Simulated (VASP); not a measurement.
# LiNbO3 (P1) in VASP: notebook

LiNbO3 is run at these levels: LDA; tasks: single point.

All numbers are computed with VASP 6.6.1; they aren't measurements. Logs are shortened: lines on timing, memory, paths and dates and some standing lists are left out, and cuts for length are marked.

### 1 The cell of the first run

The typed cell holds 10 atoms: a = 5.401 Å, b = 5.401 Å, c = 5.401 Å, α = 56.64°, β = 56.64°, γ = 56.64°.

### 2 Single point, LDA (atom 5 (O) moved +0.200 Å along Cartesian [1 1 0])

The input, INCAR:

```
PREC = Accurate
ENCUT = 520
EDIFF = 1E-6
ISMEAR = 0
SIGMA = 0.05
LREAL = F
LASPH = T
NELM = 60
ALGO = Normal
ISIF = 2
LWAVE = F
LCHARG = T
LELF = T
LVHAR = T
NBANDS = 45
```

The input, KPOINTS:

```
regular mesh
0
Gamma
  6 6 6
```

The input, POSCAR:

```
LiNbO3
1.0
    2.5620337041      1.4791908488      4.5184286557
   -2.5620337041      1.4791908488      4.5184286557
    0.0000000000     -2.9583816974      4.5184286558
Li Nb O
2 2 6
Direct
    0.2500000000      0.2500000000      0.2500000000
    0.7500000000      0.7500000000      0.7500000000
    0.0000000000      0.0000000000      0.0000000000
    0.5000000000      0.5000000000      0.5000000000
    0.1689681310      0.3629009494      0.7181309196
    0.7500000000      0.1254341576      0.3745658424
    0.3745658424      0.7500000000      0.1254341576
    0.8745658424      0.6254341576      0.2500000000
    0.2500000000      0.8745658424      0.6254341576
    0.6254341576      0.2500000000      0.8745658424
```

Potentials or basis: VASP PAW LDA potentials, release 64 (Li_sv, Nb_sv, O).

Run with:

```bash
$ cat potpaw_LDA.64/Li_sv/POTCAR potpaw_LDA.64/Nb_sv/POTCAR potpaw_LDA.64/O/POTCAR > POTCAR
$ mpirun -np 1 vasp_std > vasp.out
```

OUTCAR:

```text
PREC = Accurate
   ENCUT = 520
   EDIFF = 1E-6
   ISMEAR = 0
   LREAL = F
   LASPH = T
   NELM = 60
   ISIF = 2

 ion  position               nearest neighbor table
   1  0.250  0.250  0.250-   9 1.92  10 1.92   8 1.92
   2  0.750  0.750  0.750-   6 1.92   7 1.92   5 2.07
   3  0.000  0.000  0.000-   8 1.97   7 1.97  10 1.97   9 1.97   6 1.97   5 2.04
   4  0.500  0.500  0.500-   5 1.82   8 1.97   6 1.97   9 1.97   7 1.97  10 1.97
   5  0.169  0.363  0.718-   4 1.82   3 2.04   2 2.07
   6  0.750  0.125  0.375-   2 1.92   4 1.97   3 1.97
   7  0.375  0.750  0.125-   2 1.92   3 1.97   4 1.97
   8  0.875  0.625  0.250-   1 1.92   3 1.97   4 1.97
   9  0.250  0.875  0.625-   1 1.92   4 1.97   3 1.97
  10  0.625  0.250  0.875-   1 1.92   3 1.97   4 1.97

  LATTYP: Found a trigonal (rhomboedric) cell.
 ALAT       =     5.4007610376
 COS(alpha) =     0.5499199643

  Lattice vectors:

 A1 = (   2.5620337041,   1.4791908488,   4.5184286557)
 A2 = (  -2.5620337041,   1.4791908488,   4.5184286557)
 A3 = (   0.0000000000,  -2.9583816974,   4.5184286558)

Analysis of symmetry for initial positions (statically):
=====================================================================
 Subroutine PRICEL returns:
 Original cell was already a primitive cell.

 Routine SETGRP: Setting up the symmetry group for a
 trigonal (rhombohedral) supercell.

 Subroutine GETGRP returns: Found  1 space group operations
 (whereof  1 operations were pure point group operations)
 out of a pool of 12 trial point group operations.

The static configuration has the point symmetry C_1 .

Analysis of symmetry for dynamics (positions and initial velocities):
=====================================================================
 Subroutine PRICEL returns:
 Original cell was already a primitive cell.

 Routine SETGRP: Setting up the symmetry group for a
 trigonal (rhombohedral) supercell.

 Subroutine GETGRP returns: Found  1 space group operations
 (whereof  1 operations were pure point group operations)
 out of a pool of 12 trial point group operations.

The dynamic configuration has the point symmetry C_1 .

 Subroutine INISYM returns: Found  1 space group operations
 (whereof  1 operations are pure point group operations),
 and found     1 'primitive' translations

----------------------------------------------------------------------------------------

                                     Primitive cell

  volume of cell :     102.7419

  direct lattice vectors                    reciprocal lattice vectors
     2.562033704  1.479190849  4.518428656     0.195157464  0.112674214  0.073771959
    -2.562033704  1.479190849  4.518428656    -0.195157464  0.112674214  0.073771959
     0.000000000 -2.958381697  4.518428656     0.000000000 -0.225348429  0.073771959

  length of vectors
     5.400761038  5.400761038  5.400761038     0.237116461  0.237116461  0.237116461

  position of ions in fractional coordinates (direct lattice)
     0.250000000  0.250000000  0.250000000
     0.750000000  0.750000000  0.750000000
     0.000000000  0.000000000  0.000000000
     0.500000000  0.500000000  0.500000000
     0.168968131  0.362900949  0.718130920
     0.750000000  0.125434158  0.374565842
     0.374565842  0.750000000  0.125434158
     0.874565842  0.625434158  0.250000000
     0.250000000  0.874565842  0.625434158
     0.625434158  0.250000000  0.874565842

  ion indices of the primitive-cell ions
   primitive index   ion index
                 1           1
                 2           2
                 3           3
                 4           4
                 5           5
                 6           6
                 7           7
                 8           8
                 9           9
                10          10

----------------------------------------------------------------------------------------

 KPOINTS: regular mesh

Automatic generation of k-mesh.
 Grid dimensions read from file:
 generate k-points for:    6    6    6

 Generating k-lattice:

  Cartesian coordinates                     Fractional coordinates (reciprocal lattice)
     0.032526244  0.018779036  0.012295326     0.166666667 -0.000000000  0.000000000
    -0.032526244  0.018779036  0.012295326    -0.000000000  0.166666667  0.000000000
     0.000000000 -0.037558071  0.012295326     0.000000000  0.000000000  0.166666667

  Length of vectors
     0.039519410  0.039519410  0.039519410

  Shift w.r.t. Gamma in fractional coordinates (k-lattice)
     0.000000000  0.000000000  0.000000000

 Subroutine IBZKPT returns following result:
 ===========================================

 Found    112 irreducible k-points:

 Following reciprocal coordinates:
            Coordinates               Weight
  0.000000  0.000000  0.000000      1.000000
  0.166667 -0.000000  0.000000      2.000000
 -0.000000  0.166667  0.000000      2.000000
  0.000000  0.000000  0.166667      2.000000
  0.333333 -0.000000  0.000000      2.000000
 -0.000000  0.333333  0.000000      2.000000
[... 16 lines left out ...]
 -0.166667  0.500000  0.000000      2.000000
  0.166667  0.000000  0.500000      2.000000
 [... further k-points ...]
   k-points           NKPTS =    112   k-points in BZ     NKDIM =    112   number of bands    NBANDS=     45
   number of dos      NEDOS =    301   number of ions     NIONS =     10
   total plane-waves  NPLWV =  64000
   dimension x,y,z NGX =    40 NGY =   40 NGZ =   40
   dimension x,y,z NGXF=    80 NGYF=   80 NGZF=   80
   ions per type =               2   2   6
   NGX,Y,Z   is equivalent  to a cutoff of  12.31, 12.31, 12.31 a.u.
   NGXF,Y,Z  is equivalent  to a cutoff of  24.63, 24.63, 24.63 a.u.
 SYSTEM =  unknown system
   PREC   = accura    normal or accurate (medium, high low for compatibility)
   ISTART =      0    job   : 0-new  1-cont  2-samecut
   ICHARG =      2    charge: 1-file 2-atom 10-const
   ISPIN  =      1    spin polarized calculation?
   LNONCOLLINEAR =      F non collinear calculations
   LSORBIT =      F    spin-orbit coupling
   LASPH  =      T    aspherical Exc in radial PAW
   ENCUT  =  520.0 eV  38.22 Ry    6.18 a.u.  10.04 10.04 10.04*2*pi/ulx,y,z
   NELM   =     60;   NELMIN=  2; NELMDL= -5     # of ELM steps
   EDIFF  = 0.1E-05   stopping-criterion for ELM
   LREAL  =      F    real-space projection
   EDIFFG = 0.1E-04   stopping-criterion for IOM
   NSW    =      0    number of steps for IOM
   IBRION =     -1    ionic relax: 0-MD 1-quasi-New 2-CG
   NFREE  =      0    steps in history (QN), initial steepest desc. (CG)
   ISIF   =      2    stress and relaxation
   ISYM   =      2    0-nonsym 1-usesym 2-fastsym
   POTIM  = 0.5000    time-step for ionic-motion
   TEBEG  =    0.0;   TEEND  =   0.0 temperature during run
   PSTRESS=    0.0 pullay stress
   NELECT =      68.0000    total number of electrons
   NUPDOWN=      -1.0000    fix difference up-down
   EMIN   =  10.00;   EMAX   =-10.00  energy-range for DOS
   EFERMI =   0.00;   METHOD = LEGACY
   ISMEAR =     0;   SIGMA  =   0.05  broadening in eV -4-tet -1-fermi 0-gaus
   EFERMI_NEDOS =   21; number of points for ismear=-14 and -15
   IALGO  =     38    algorithm
   IMIX   =      4    mixing-type and parameters
     AMIX     =   0.40;   BMIX     =  1.00
     AMIX_MAG =   1.60;   BMIX_MAG =  1.00
  volume/ion in A,a.u.               =      10.27        69.33
  Fermi-wavevector in a.u.,A,eV,Ry     =   1.426687  2.696047 27.693767  2.035434
  Thomas-Fermi vector in A             =   2.546937
   LORBIT       =      0    0 simple, 1 ext, 2 COOP (PROOUT), +10 PAW based schemes
   GGA     = CA    functional components
   LHFCALC =     F    Hartree Fock is set to
   AEXX    =    0.0000 exact exchange contribution
   IVDW    =     0    specifies the selected vdW correction
   LEPSILON=     F    determine dielectric tensor
   LRPA    =     F    only Hartree local field effects (RPA)
 non-spin polarized calculation
 Gauss-broadening in eV      SIGMA  =   0.05
  energy-cutoff  :      520.00
  volume of cell :      102.74
 maximum number of plane-waves:      2804
   NGX = 21   NGY = 21   NGZ = 21

 number of electron      67.9999986 magnetization

 Free energy of the ion-electron system (eV)
  ---------------------------------------------------
  ext. energy  EPLUGINS =         0.00000000
  ---------------------------------------------------
  free energy    TOTEN  =       -87.08361732 eV

  energy without entropy =      -87.08361732  energy(sigma->0) =      -87.08361732

 E-fermi :   4.1640     XC(G=0): -11.4936

 val. band max:        3.8329325207   @ k =   0.0000  -0.1667   0.1667
 cond. band min:       6.4138658601   @ k =  -0.0000   0.5000   0.5000
 fundamental gap:      2.5809333394
 Fermi energy:         4.1639928303

 k-point     1 :       0.0000    0.0000    0.0000
  band No.  band energies     occupation
      1     -50.2161      2.00000
      2     -49.9342      2.00000
      3     -38.0167      2.00000
      4     -37.7260      2.00000
      5     -26.6723      2.00000
      6     -26.6236      2.00000
[... 37 lines left out ...]
     44      14.7161      0.00000
     45      14.8073      0.00000

 k-point     2 :       0.1667   -0.0000    0.0000
  band No.  band energies     occupation
      1     -50.2160      2.00000
      2     -49.9342      2.00000
      3     -38.0167      2.00000
      4     -37.7260      2.00000
      5     -26.6592      2.00000
      6     -26.6167      2.00000
[... 37 lines left out ...]
     44      14.5982      0.00000
     45      14.9319      0.00000

 k-point     3 :      -0.0000    0.1667    0.0000
  band No.  band energies     occupation
      1     -50.2160      2.00000
      2     -49.9342      2.00000
      3     -38.0167      2.00000
      4     -37.7260      2.00000
      5     -26.6590      2.00000
      6     -26.6168      2.00000
[... 997 lines left out ...]
     44      13.4336      0.00000
     45      13.8632      0.00000

 k-point    24 :       0.1667    0.0000    0.5000
  band No.  band energies     occupation
      1     -50.2157      2.00000
      2     -49.9344      2.00000
      3     -38.0167      2.00000
      4     -37.7261      2.00000
      5     -26.6318      2.00000
      6     -26.6052      2.00000
[... 37 lines left out ...]
     44      13.6178      0.00000
     45      14.0527      0.00000

 [... further k-points ...]

------------------------ aborting loop because EDIFF is reached ----------------------------------------

  FORCE on cell =-STRESS in cart. coord.  units (eV):
  Direction    XX          YY          ZZ          XY          YZ          ZX
  --------------------------------------------------------------------------------------
  -------------------------------------------------------------------------------------
  Total        1.2935238      2.8590782      1.8943915      0.9560747      1.8412059      0.7206720
  in kB       20.1714571     44.5850121     29.5415038     14.9092113     28.7121168     11.2382970
  external PRESSURE =      31.4326577 kB  Pullay stress =       0.0000000 kB

 VOLUME and BASIS-vectors are now :
 -----------------------------------------------------------------------------
  energy-cutoff  :      520.00
  volume of cell :      102.74
      direct lattice vectors                 reciprocal lattice vectors
     2.562033704  1.479190849  4.518428656     0.195157464  0.112674214  0.073771959
    -2.562033704  1.479190849  4.518428656    -0.195157464  0.112674214  0.073771959
     0.000000000 -2.958381697  4.518428656     0.000000000 -0.225348429  0.073771959

 POSITION                                       TOTAL-FORCE (eV/Angst)
 -----------------------------------------------------------------------------------
      0.00000      0.00000      3.38882         0.023660     -0.023060      0.078119
      0.00000      0.00000     10.16646         0.077524      0.060618      0.008913
      0.00000      0.00000      0.00000         0.299295     -0.519806     -0.332699
      0.00000      0.00000      6.77764         0.174344      1.228382      0.981109
     -0.49686     -1.33777      5.64804        -1.419877     -2.652317     -1.689194
      1.60016      0.18683      5.64804         0.683077      0.710429     -0.191537
     -0.96187      1.29237      5.64804        -0.236221      0.417067     -0.108734
      0.63828      1.47919      7.90725         0.269746      0.907215      0.554016
     -1.60016     -0.18683      7.90725        -0.180164     -0.091052      0.110313
      0.96187     -1.29237      7.90725         0.308614     -0.037475      0.589694
 -----------------------------------------------------------------------------------
    total drift:                                0.000120     -0.000136     -0.000051

  FREE ENERGIE OF THE ION-ELECTRON SYSTEM (eV)
  ---------------------------------------------------
  free  energy   TOTEN  =       -87.0836173207 eV

  energy  without entropy=      -87.0836173207  energy(sigma->0) =      -87.08361732
```

It took 8.8 min on 1 thread of Intel Xeon Platinum 8488C (Sapphire Rapids), shared host; peak memory 0.48 GiB.

Results:

```yaml
Free_energy: -87.0836 eV
Largest_force: 3.450 eV/Å
Band_gap_on_the_k_mesh: 2.58 eV (least direct gap 2.72 eV)
```

Forces in eV/Å, atoms in the order of the input:
```
Li   0.024 -0.023  0.078
Li   0.078  0.061  0.009
Nb   0.299 -0.520 -0.333
Nb   0.174  1.228  0.981
O   -1.420 -2.652 -1.689
O    0.683  0.710 -0.192
O   -0.236  0.417 -0.109
O    0.270  0.907  0.554
O   -0.180 -0.091  0.110
O    0.309 -0.037  0.590
```

Caveat: the cell differs from its parent crystal (atom 5 (O) moved +0.200 Å along Cartesian [1 1 0]); the cutoff is under 1.25 times the usual one of these potentials, so pressure, stress and relaxed cells hold a basis-set (Pulay) error; forces of over 1 eV/Å act on the atoms, so gaps and moduli don't describe the material at rest.

[end of part 1 of 2]
